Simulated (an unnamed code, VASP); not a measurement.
# TaN: VASP beside the unnamed code

```
Ta N
1.0
     5.27570    0.00000    0.00000
    -2.63785    4.56889    0.00000
     0.00000    0.00000    2.91594
Ta N
3 3
Cartesian
  0.0000 0.0000 0.0000
  0.0000 3.0459 1.4580
  2.6379 1.5230 1.4580
  2.6379 0.0000 0.0000
  1.3189 2.2844 0.0000
  -1.3189 2.2844 0.0000
```

Alike in both runs: task relaxation of cell and atoms; functional PBE; k mesh 6 × 6 × 6; occupations gaussian, width 0.1 eV; no spin polarisation.

|  | VASP | unnamed code |
| --- | --- | --- |
| version | VASP 6.6.1 | unnamed code |
| potentials or method | VASP PAW PBE potentials, release 64 (Ta_pv, N) | scalar-relativistic, plane waves, PAW |
| plane-wave cutoff (eV) | 600 | 420 |
| valence electrons in the cell | 48 | 54 |

VASP gave:

```
gap on the k mesh at the Fermi level, each at its own relaxed structure (eV)  : none
relaxed volume (Å³/atom)                                                      : 11.73
relaxed length of the cell vector where the two differ most in proportion (Å) : 2.918
```

Problem. Which values does the unnamed code return?

Solution. gap on the k mesh at the Fermi level, each at its own relaxed structure (eV): none; relaxed volume (Å³/atom): 11.71; relaxed length of the cell vector where the two differ most in proportion (Å): 2.916.

A gap of «none» marks a metal or a gap that the smearing closes. VASP's potentials hold 48 valence electrons a cell and the unnamed code's 54, so a difference there can come from the potentials and not from the codes.

Neither program's run includes spin-orbit coupling.

Cost of the runs:

|  | VASP | unnamed code |
| --- | --- | --- |
| wall time | not given | 17 s |
| run on | 1 core | 1 thread |
| processor | Intel Xeon 8259CL | Intel Xeon at 2.5 GHz (Skylake/Cascade Lake) |
| launch command | `mpirun -np 1 vasp_std > vasp.out` | `dft run input.yaml --threads 1 --pin off --max-ram 2560MiB --backend cpu --events-out ev --progress --plain --runs-dir out` |

Each time is that of a single run on a shared host, so it is rough. The unnamed code's time covers its whole relaxation, of 2 steps. The unnamed code was a development build.
